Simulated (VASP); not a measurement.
A run of VASP 6.6.1 is set up as follows.

File INCAR:

```
ALGO = Normal ; EDIFF = 1E-7
ENCUT = 520 ; GGA = PS
ISIF = 2 ; ISMEAR = 0
ISPIN = 2 ; LASPH = True
LCHARG = False ; LDAU = True
LDAUJ = 0 0 0 ; LDAUL = 2 -1 -1
LDAUPRINT = 1 ; LDAUTYPE = 2
LDAUU = 2 0 0 ; LMAXMIX = 4
LORBIT = 11 ; LREAL = Auto
LWAVE = False ; MAGMOM = 4 0 0 0 0 0 0 0 0 0 0 0 0 0 0 0
NBANDS = 84 ; NELM = 150
PREC = Accurate ; SIGMA = 0.05
```

The input KPOINTS:

```
k-points
0
Gamma
  3 3 3
```

The input POSCAR:

```
Ca7MoO8
1.0
    0.0000000000      4.8150000000      4.8150000000
    4.8150000000      0.0000000000      4.8150000000
    4.8150000000      4.8150000000      0.0000000000
Mo Ca O
1 7 8
Direct
    0.0000000000      0.0000000000      1.0000000000
    0.0000000000      0.0000000000      0.5000000000
    0.0000000000      0.5000000000      0.0000000000
    0.0000000000      0.5000000000      0.5000000000
    0.5000000000      0.0000000000      0.0000000000
    0.5000000000      0.0000000000      0.5000000000
    0.5000000000      0.5000000000      0.0000000000
    0.5000000000      0.5000000000      0.5000000000
    0.2500000000      0.2500000000      0.2500000000
    0.2420323557      0.2420323557      0.7579676443
    0.2420323557      0.7579676443      0.2420323557
    0.2420323557      0.7579676443      0.7579676443
    0.7579676443      0.2420323557      0.2420323557
    0.7579676443      0.2420323557      0.7579676443
    0.7579676443      0.7579676443      0.2420323557
    0.7500000000      0.7500000000      0.7500000000
```

Potentials or basis: VASP PAW PBE potentials, release 64 (Mo_sv, Ca_sv, O).

Run with:

```sh
$ cat potpaw_PBE.64/Mo_sv/POTCAR potpaw_PBE.64/Ca_sv/POTCAR potpaw_PBE.64/O/POTCAR > POTCAR
$ mpirun -np 1 vasp_std > vasp.out
```

(1) Predict the site moments.

(2) What does it give for the band gap on the k mesh?

(3) What does it give for the net moment?

Answers

(1) Mo +1.92; Ca -0.02, -0.04 (each value once); O +0.00, +0.03 (each value once) μB.

(2) zero (filled and empty bands overlap).

(3) 2.00 μB per cell.

Time and hardware: the PBEsol+U single point behind this (16 atoms in its input) needed 10 min of wall time on one MPI rank of Intel Xeon Platinum 8488C (Sapphire Rapids). The host was shared, so the time is rough.
